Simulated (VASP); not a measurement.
Here is a VASP 6.6.1 calculation.

The input POSCAR:

```
LiCl
1.0
    7.7883681837      0.0000000001      0.0000000000
   -3.8941840919      6.7449247011      0.0000000000
    0.0000000000      0.0000000000      6.2244574578
Li Cl
8 8
Direct
    0.1626830764      0.3426657972     -0.0085605855
    0.3221517952      0.1627904015      0.4916928135
    0.1615770138      0.8412784800     -0.0056408129
    0.3291398493      0.6718281079      0.4990786781
    0.6710085967      0.3378343126     -0.0031154523
    0.8401120267      0.1638273293      0.5018702467
    0.6723558098      0.8297911760      0.0039569714
    0.8332771920      0.6675600099      0.4904088462
    0.1663603012      0.3313744925      0.3801913687
    0.3329514293      0.1673781473      0.8819126867
    0.1631137538      0.8302011139      0.3770783262
    0.3295279155      0.6678430375      0.8783465928
    0.6656696415      0.3312738242      0.3760408061
    0.8380368165      0.1683786032      0.8805159385
    0.6695646177      0.8336939624      0.3733567168
    0.8362818221      0.6664160386      0.8786105515
```

INCAR.step1

```
ALGO     = Normal         # electronic algorithm
EDIFF    = 1E-4           # SCF threshold, eV
ENCUT    = 520            # plane-wave cutoff, eV
GGA      = PE             # functional
ISMEAR   = -1             # smearing method
LASPH    = True           # aspherical terms in the spheres
LCHARG   = False          # write CHGCAR
LREAL    = Auto         
LWAVE    = True           # write WAVECAR
NBANDS   = 54             # bands
NELM     = 100            # most SCF steps
PREC     = Accurate       # precision mode
SIGMA    = 0.026          # smearing width, eV
```

File INCAR.step2:

```
ALGO     = Normal         # electronic algorithm
EDIFF    = 1E-7           # SCF threshold, eV
ENCUT    = 520            # plane-wave cutoff, eV
ISIF     = 2              # what is computed and relaxed
ISMEAR   = -1             # smearing method
ISTART   = 1            
LASPH    = True           # aspherical terms in the spheres
LCHARG   = True           # write CHGCAR
LELF     = True           # ELF
LMIXTAU  = True         
LREAL    = Auto         
LVHAR    = True         
LWAVE    = False          # write WAVECAR
METAGGA  = R2SCAN         # meta-GGA
NBANDS   = 54             # bands
NELM     = 100            # most SCF steps
PREC     = Accurate       # precision mode
SIGMA    = 0.026          # smearing width, eV
```

KPOINTS

```
k-points
0
Gamma
  3 3 2
```

Potentials or basis: VASP PAW PBE potentials, release 64 (Li_sv, Cl).

Launch:

```bash
$ cat potpaw_PBE.64/Li_sv/POTCAR potpaw_PBE.64/Cl/POTCAR > POTCAR
$ cp INCAR.step1 INCAR
$ mpirun -np 1 vasp_std > vasp.out
$ cp INCAR.step2 INCAR
$ mpirun -np 1 vasp_std > vasp.out
```

(1) What does it give for the band gap on the k mesh?

(2) Predict the largest force.

## Answers

(1) 6.72 eV.

(2) 0.272 eV/Å.

Caveat: the k points lie up to 0.50 Å⁻¹ apart; the atoms stand as in a frame of molecular dynamics; the structure was generated, so it needn't be the stable form of LiCl; the PAW data sets were made with another functional, which shifts forces and pressure a little.

Time and hardware: the r2SCAN single point behind this (16 atoms in its input) took 9.6 min (wall time) on one MPI rank of Intel Xeon Platinum 8488C (Sapphire Rapids). The host was shared, so the time is rough.
